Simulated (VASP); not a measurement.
# SiNi (Pnma) in VASP: further runs

Runs on SiNi. Level: LDA. Tasks: single point.

Everything below comes from runs of VASP 6.6.1. Logs are shortened: lines on timing, memory, paths and dates and some standing lists are left out, and cuts for length are marked.

### 1 The cell of the first run

The structure is orthorhombic, space group Pnma (No. 62). The conventional cell has a = 5.091 Å, b = 3.304 Å, c = 5.479 Å, α = 90.00°, β = 90.00°, γ = 90.00°. Si (site symmetry m) has 7 Ni at 2.24 to 3.41 Å and 10 Si at 2.64 to 3.30 Å within 3.5 Å. Ni (site symmetry m) has 6 Si at 2.24 to 2.35 Å and 4 Ni at 2.64 Å within 3.0 Å.

### 2 Single point, LDA

File INCAR:

```
PREC = Accurate
ENCUT = 600
EDIFF = 1E-6
ISMEAR = 0
SIGMA = 0.05
LREAL = False
LASPH = True
NELM = 120
ALGO = Normal
ISIF = 2
LWAVE = False
LCHARG = False
NBANDS = 38
GGA_COMPAT = False
```

File KPOINTS:

```
Automatic mesh
0
Gamma
  6 9 6
```

File POSCAR:

```
SiNi
1.0
    5.0906738901      0.0000000000      0.0000000000
    0.0000000000      3.3037541162      0.0000000000
    0.0000000000      0.0000000000      5.4788472627
Si Ni
4 4
Direct
    0.3197574649      0.7500000000      0.0855286032
    0.1802425351      0.2500000000      0.5855286032
    0.8197574649      0.7500000000      0.4144713968
    0.6802425351      0.2500000000      0.9144713968
    0.0088704184      0.2500000000      0.1873502685
    0.4911295816      0.7500000000      0.6873502685
    0.5088704184      0.2500000000      0.3126497315
    0.9911295816      0.7500000000      0.8126497315
```

Potentials or basis: VASP PAW LDA potentials, release 64 (Si, Ni).

On the command line:

```
$ cat potpaw_LDA.64/Si/POTCAR potpaw_LDA.64/Ni/POTCAR > POTCAR
$ mpirun -np 1 vasp_std > vasp.out
```

OUTCAR:

```text
PREC = Accurate
   ENCUT = 600
   EDIFF = 1E-6
   ISMEAR = 0
   LREAL = False
   LASPH = True
   NELM = 120
   ISIF = 2

 ion  position               nearest neighbor table
   1  0.320  0.750  0.086-   8 2.24   7 2.28   7 2.28   6 2.35   5 2.35   5 2.35   4 2.64   4 2.64
                             3 3.12   3 3.12
   2  0.180  0.250  0.586-   7 2.24   8 2.28   8 2.28   5 2.35   6 2.35   6 2.35   3 2.64   3 2.64
                             4 3.12   4 3.12
   3  0.820  0.750  0.414-   6 2.24   5 2.28   5 2.28   8 2.35   7 2.35   7 2.35   2 2.64   2 2.64
                             1 3.12   1 3.12
   4  0.680  0.250  0.914-   5 2.24   6 2.28   6 2.28   7 2.35   8 2.35   8 2.35   1 2.64   1 2.64
                             2 3.12   2 3.12
   5  0.009  0.250  0.187-   4 2.24   3 2.28   3 2.28   2 2.35   1 2.35   1 2.35   7 2.64   7 2.64
                             8 2.64   8 2.64
   6  0.491  0.750  0.687-   3 2.24   4 2.28   4 2.28   1 2.35   2 2.35   2 2.35   8 2.64   8 2.64
                             7 2.64   7 2.64
   7  0.509  0.250  0.313-   2 2.24   1 2.28   1 2.28   4 2.35   3 2.35   3 2.35   5 2.64   5 2.64
                             6 2.64   6 2.64
   8  0.991  0.750  0.813-   1 2.24   2 2.28   2 2.28   3 2.35   4 2.35   4 2.35   6 2.64   6 2.64
                             5 2.64   5 2.64

  LATTYP: Found a simple orthorhombic cell.
 ALAT       =     3.3037541162
 B/A-ratio  =     1.5408755346
 C/A-ratio  =     1.6583701662

  Lattice vectors:

 A1 = (   0.0000000000,  -3.3037541162,   0.0000000000)
 A2 = (   5.0906738901,   0.0000000000,   0.0000000000)
 A3 = (   0.0000000000,   0.0000000000,   5.4788472627)

Analysis of symmetry for initial positions (statically):
=====================================================================
 Subroutine PRICEL returns:
 Original cell was already a primitive cell.

 Routine SETGRP: Setting up the symmetry group for a
 simple orthorhombic supercell.

 Subroutine GETGRP returns: Found  8 space group operations
 (whereof  2 operations were pure point group operations)
 out of a pool of  8 trial point group operations.

The static configuration has the point symmetry S_2 .
 The point group associated with its full space group is D_2h.

Analysis of symmetry for dynamics (positions and initial velocities):
=====================================================================
 Subroutine PRICEL returns:
 Original cell was already a primitive cell.

 Routine SETGRP: Setting up the symmetry group for a
 simple orthorhombic supercell.

 Subroutine GETGRP returns: Found  8 space group operations
 (whereof  2 operations were pure point group operations)
 out of a pool of  8 trial point group operations.

The dynamic configuration has the point symmetry S_2 .
 The point group associated with its full space group is D_2h.

 Subroutine INISYM returns: Found  8 space group operations
 (whereof  2 operations are pure point group operations),
 and found     1 'primitive' translations

----------------------------------------------------------------------------------------

                                     Primitive cell

  volume of cell :      92.1451

  direct lattice vectors                    reciprocal lattice vectors
     5.090673890  0.000000000  0.000000000     0.196437647  0.000000000  0.000000000
     0.000000000  3.303754116  0.000000000     0.000000000  0.302685964  0.000000000
     0.000000000  0.000000000  5.478847263     0.000000000  0.000000000  0.182520146

  length of vectors
     5.090673890  3.303754116  5.478847263     0.196437647  0.302685964  0.182520146

  position of ions in fractional coordinates (direct lattice)
     0.319757465  0.750000000  0.085528603
     0.180242535  0.250000000  0.585528603
     0.819757465  0.750000000  0.414471397
     0.680242535  0.250000000  0.914471397
     0.008870418  0.250000000  0.187350268
     0.491129582  0.750000000  0.687350268
     0.508870418  0.250000000  0.312649732
     0.991129582  0.750000000  0.812649732

  ion indices of the primitive-cell ions
   primitive index   ion index
                 1           1
                 2           2
                 3           3
                 4           4
                 5           5
                 6           6
                 7           7
                 8           8

----------------------------------------------------------------------------------------

 KPOINTS: Automatic mesh

Automatic generation of k-mesh.
 Grid dimensions read from file:
 generate k-points for:    6    9    6

 Generating k-lattice:

  Cartesian coordinates                     Fractional coordinates (reciprocal lattice)
     0.032739608  0.000000000  0.000000000     0.166666667  0.000000000  0.000000000
     0.000000000  0.033631774  0.000000000     0.000000000  0.111111111  0.000000000
     0.000000000  0.000000000  0.030420024     0.000000000  0.000000000  0.166666667

  Length of vectors
     0.032739608  0.033631774  0.030420024

  Shift w.r.t. Gamma in fractional coordinates (k-lattice)
     0.000000000  0.000000000  0.000000000

 Subroutine IBZKPT returns following result:
 ===========================================

 Found     80 irreducible k-points:

 Following reciprocal coordinates:
            Coordinates               Weight
  0.000000  0.000000  0.000000      1.000000
  0.166667  0.000000  0.000000      2.000000
  0.333333  0.000000  0.000000      2.000000
  0.500000  0.000000  0.000000      1.000000
  0.000000  0.111111  0.000000      2.000000
  0.166667  0.111111  0.000000      4.000000
[... 16 lines left out ...]
  0.333333  0.000000  0.166667      4.000000
  0.500000  0.000000  0.166667      2.000000
 [... further k-points ...]
   k-points           NKPTS =     80   k-points in BZ     NKDIM =     80   number of bands    NBANDS=     38
   number of dos      NEDOS =    301   number of ions     NIONS =      8
   total plane-waves  NPLWV =  56448
   dimension x,y,z NGX =    42 NGY =   28 NGZ =   48
   dimension x,y,z NGXF=    84 NGYF=   56 NGZF=   96
   ions per type =               4   4
   NGX,Y,Z   is equivalent  to a cutoff of  13.72, 14.09, 14.56 a.u.
   NGXF,Y,Z  is equivalent  to a cutoff of  27.43, 28.18, 29.13 a.u.
 SYSTEM =  unknown system
   PREC   = accura    normal or accurate (medium, high low for compatibility)
   ISTART =      0    job   : 0-new  1-cont  2-samecut
   ICHARG =      2    charge: 1-file 2-atom 10-const
   ISPIN  =      1    spin polarized calculation?
   LNONCOLLINEAR =      F non collinear calculations
   LSORBIT =      F    spin-orbit coupling
   LASPH  =      T    aspherical Exc in radial PAW
   ENCUT  =  600.0 eV  44.10 Ry    6.64 a.u.  10.17  6.60 10.94*2*pi/ulx,y,z
   NELM   =    120;   NELMIN=  2; NELMDL= -5     # of ELM steps
   EDIFF  = 0.1E-05   stopping-criterion for ELM
   LREAL  =      F    real-space projection
   EDIFFG = 0.1E-04   stopping-criterion for IOM
   NSW    =      0    number of steps for IOM
   IBRION =     -1    ionic relax: 0-MD 1-quasi-New 2-CG
   NFREE  =      0    steps in history (QN), initial steepest desc. (CG)
   ISIF   =      2    stress and relaxation
   ISYM   =      2    0-nonsym 1-usesym 2-fastsym
   POTIM  = 0.5000    time-step for ionic-motion
   TEBEG  =    0.0;   TEEND  =   0.0 temperature during run
   PSTRESS=    0.0 pullay stress
   NELECT =      56.0000    total number of electrons
   NUPDOWN=      -1.0000    fix difference up-down
   EMIN   =  10.00;   EMAX   =-10.00  energy-range for DOS
   EFERMI =   0.00;   METHOD = LEGACY
   ISMEAR =     0;   SIGMA  =   0.05  broadening in eV -4-tet -1-fermi 0-gaus
   EFERMI_NEDOS =   21; number of points for ismear=-14 and -15
   IALGO  =     38    algorithm
   IMIX   =      4    mixing-type and parameters
     AMIX     =   0.40;   BMIX     =  1.00
     AMIX_MAG =   1.60;   BMIX_MAG =  1.00
  volume/ion in A,a.u.               =      11.52        77.73
  Fermi-wavevector in a.u.,A,eV,Ry     =   1.386692  2.620469 26.162855  1.922916
  Thomas-Fermi vector in A             =   2.510984
   LORBIT       =      0    0 simple, 1 ext, 2 COOP (PROOUT), +10 PAW based schemes
   GGA     = CA    functional components
   LHFCALC =     F    Hartree Fock is set to
   AEXX    =    0.0000 exact exchange contribution
   IVDW    =     0    specifies the selected vdW correction
   LEPSILON=     F    determine dielectric tensor
   LRPA    =     F    only Hartree local field effects (RPA)
 non-spin polarized calculation
 Gauss-broadening in eV      SIGMA  =   0.05
  energy-cutoff  :      600.00
  volume of cell :       92.15
 maximum number of plane-waves:      3104
 NGX is ok and might be reduce to    42

 number of electron      55.9999999 magnetization

 Free energy of the ion-electron system (eV)
  ---------------------------------------------------
  ext. energy  EPLUGINS =         0.00000000
  ---------------------------------------------------
  free energy    TOTEN  =       -55.05971634 eV

  energy without entropy =      -55.05775685  energy(sigma->0) =      -55.05873659

 E-fermi :  11.0268     XC(G=0): -12.6580

 val. band max:       11.0149008622   @ k =   0.1667   0.4444   0.0000
 cond. band min:      11.0400634308   @ k =   0.3333   0.2222   0.0000
 fundamental gap:      0.0251625685
 Fermi energy:        11.0268084292

 k-point     1 :       0.0000    0.0000    0.0000
  band No.  band energies     occupation
      1      -2.3228      2.00000
      2       1.2403      2.00000
      3       2.4232      2.00000
      4       3.0137      2.00000
      5       4.2200      2.00000
      6       4.7326      2.00000
[... 30 lines left out ...]
     37      17.4780      0.00000
     38      17.8852      0.00000

 k-point     2 :       0.1667    0.0000    0.0000
  band No.  band energies     occupation
      1      -2.1684      2.00000
      2       0.8813      2.00000
      3       2.5312      2.00000
      4       2.6142      2.00000
      5       4.5366      2.00000
      6       5.0835      2.00000
[... 30 lines left out ...]
     37      17.0351      0.00000
     38      17.5681      0.00000
[... 859 lines left out ...]
     37      16.4233      0.00000
     38      17.1302      0.00000

 k-point    24 :       0.5000    0.0000    0.1667
  band No.  band energies     occupation
      1      -0.8671      2.00000
      2      -0.8671      2.00000
      3       2.2122      2.00000
      4       2.2122      2.00000
      5       4.8341      2.00000
      6       4.8341      2.00000
[... 30 lines left out ...]
     37      16.5691      0.00000
     38      16.5691      0.00000

 [... further k-points ...]
[... 5 lines left out ...]
  --------------------------------------------------------------------------------------
  -------------------------------------------------------------------------------------
  Total        0.1838782      0.1064920      0.1881250      0.0000000      0.0000000      0.0000000
  in kB        3.1971917      1.8516341      3.2710332      0.0000000      0.0000000      0.0000000
  external PRESSURE =       2.7732863 kB  Pullay stress =       0.0000000 kB

 VOLUME and BASIS-vectors are now :
 -----------------------------------------------------------------------------
  energy-cutoff  :      600.00
  volume of cell :       92.15
      direct lattice vectors                 reciprocal lattice vectors
     5.090673890  0.000000000  0.000000000     0.196437647  0.000000000  0.000000000
     0.000000000  3.303754116  0.000000000     0.000000000  0.302685964  0.000000000
     0.000000000  0.000000000  5.478847263     0.000000000  0.000000000  0.182520146

 POSITION                                       TOTAL-FORCE (eV/Angst)
 -----------------------------------------------------------------------------------
      1.62778      2.47782      0.46860        -0.000684      0.000000      0.002378
      0.91756      0.82594      3.20802         0.000684      0.000000      0.002378
      4.17312      2.47782      2.27083        -0.000684      0.000000     -0.002378
      3.46289      0.82594      5.01025         0.000684      0.000000     -0.002378
      0.04516      0.82594      1.02646         0.015429     -0.000000     -0.007912
      2.50018      2.47782      3.76589        -0.015429      0.000000     -0.007912
      2.59049      0.82594      1.71296         0.015429      0.000000      0.007912
      5.04552      2.47782      4.45238        -0.015429      0.000000      0.007912
 -----------------------------------------------------------------------------------
    total drift:                                0.000000      0.000000     -0.000000

  FREE ENERGIE OF THE ION-ELECTRON SYSTEM (eV)
  ---------------------------------------------------
  free  energy   TOTEN  =       -55.0597163374 eV

  energy  without entropy=      -55.0577568461  energy(sigma->0) =      -55.05873659
```

Wall time 4.6 min (1 thread of Oxide Virtual Turin-like, shared host); peak memory 0.34 GiB.

Results:

```yaml
Free_energy: -55.0597 eV
Pressure: 0.3 GPa
Largest_force: 0.017 eV/Å
Band_gap_on_the_k_mesh: zero (bands 28 and 29 overlap by 1.78 eV)
```

Forces on the atoms (eV/Å):
```
Si  -0.001  0.000  0.002
Si   0.001  0.000  0.002
Si  -0.001  0.000 -0.002
Si   0.001  0.000 -0.002
Ni   0.015  0.000 -0.008
Ni  -0.015  0.000 -0.008
Ni   0.015  0.000  0.008
Ni  -0.015  0.000  0.008
```

Stress tensor (GPa, compression positive):
```
0.32 0.00 0.00
0.00 0.19 0.00
0.00 0.00 0.33
```

Spin polarisation is off, so any magnetic state and its effect on volume and gap are missing.

### 3 Single point, LDA

This run uses another cell than the first one, of 12.10 Å³/atom.

File INCAR:

```
  PREC = Accurate
  ENCUT = 600
  EDIFF = 1E-6
  ISMEAR = 0
  SIGMA = 0.05
  LREAL = False
  LASPH = True
  NELM = 120
  ALGO = Normal
  ISIF = 2
  LWAVE = False
  LCHARG = False
  GGA = CA
  NBANDS = 38
  GGA_COMPAT = False
```

File KPOINTS:

```
regular mesh
0
Gamma
  6 9 6
```

File POSCAR:

```
SiNi
1.0
    5.1731000000      0.0000000000      0.0000000000
    0.0000000000      3.3381000000      0.0000000000
    0.0000000000      0.0000000000      5.6049000000
Si Ni
4 4
Direct
    0.3212800000      0.7500000000      0.0825000000
    0.1787200000      0.2500000000      0.5825000000
    0.8212800000      0.7500000000      0.4175000000
    0.6787200000      0.2500000000      0.9175000000
    0.0077900000      0.2500000000      0.1875200000
    0.4922100000      0.7500000000      0.6875200000
    0.5077900000      0.2500000000      0.3124800000
    0.9922100000      0.7500000000      0.8124800000
```

Potentials or basis: VASP PAW LDA potentials, release 64 (Si, Ni).

On the command line:

```
$ cat potpaw_LDA.64/Si/POTCAR potpaw_LDA.64/Ni/POTCAR > POTCAR
$ mpirun -np 1 vasp_std > vasp.out
```

Run time: 4.2 min. Hardware: 1 thread of Oxide Virtual Turin-like, shared host; peak memory 0.34 GiB.

It converged, with:

* Free energy: -54.9287 eV
* Pressure: -8.7 GPa
* Largest force: 0.168 eV/Å
* Band gap on the k mesh: zero (bands 28 and 29 overlap by 1.70 eV)

Forces on the atoms (eV/Å):
```
Si  -0.165  0.000  0.031
Si   0.165  0.000  0.031
Si  -0.165  0.000 -0.031
Si   0.165  0.000 -0.031
Ni  -0.015  0.000  0.074
Ni   0.015  0.000  0.074
Ni  -0.015  0.000 -0.074
Ni   0.015  0.000 -0.074
```

Stress tensor (GPa, compression positive):
```
-8.36  0.00  0.00
 0.00 -8.54  0.00
 0.00  0.00 -9.16
```

Levels at points of the mesh, in eV from the Fermi level:
```tsv
k point	band 24	band 25	band 26	band 27	band 28	band 29	band 30	band 31	band 32	band 33
(0.00, 0.00, 0.00)	-1.98	-1.85	-1.18	-0.98	-0.95	0.56	1.22	3.39	4.05	4.20
(0.50, 0.00, 0.00)	-2.02	-1.87	-1.87	0.94	0.94	1.21	1.21	3.75	3.75	4.51
(0.00, 0.00, 0.50)	-2.10	-1.48	-1.48	-0.28	-0.28	1.07	1.07	3.27	3.27	4.43
(0.50, 0.00, 0.50)	-2.11	-1.07	-1.07	0.70	0.70	2.41	2.41	2.84	2.84	2.90
```

Caveat: the cell stands under tension. Spin polarisation is off, so any magnetic state and its effect on volume and gap are missing.

The gap in the log of VASP goes by the Fermi energy; the results here count the filled bands.